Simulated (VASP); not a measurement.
Crystal: CmSe.

```
Cm Se
1.0
     0.00000    2.93719    2.93719
     2.93719    0.00000    2.93719
     2.93719    2.93719    0.00000
Cm Se
1 1
Direct
  0.50000 0.50000 0.50000
  0.00000 0.00000 0.00000
```

Base run:

- Program: VASP 6.6.1
- Functional: PBE
- Potentials or basis: VASP PAW PBE potentials, release 64 (Cm, Se)
- Cutoff: 500 eV
- k mesh: 10 × 10 × 10
- Occupations: gaussian, width 0.05 eV
- Spin: collinear spin
- Starting moments: [7.08, 0.0] μB

Its results: pressure -0.4 GPa.

The run is repeated on the same cell with these changes: spin from collinear spin to no spin polarisation; further incar settings from ALGO = Normal; EDIFF = 1e-06; NBANDS = 23 to ALGO = Normal; EDIFF = 1e-06; NBANDS = 19. What comes out?

Pressure -7.5 GPa.

Caveats: the magnetic or orbital state may not be the lowest (at least some runs); the cell stands under tension (at least some runs).

Cost: of two timed runs behind this (PBE single point; inputs of 2 atoms), the shorter needed 86 s of wall time and the longer 3.3 min, on one MPI rank of Intel Xeon 8259CL. Launch command: `mpirun -np 1 vasp_std > vasp.out`. The hosts were shared with other jobs.
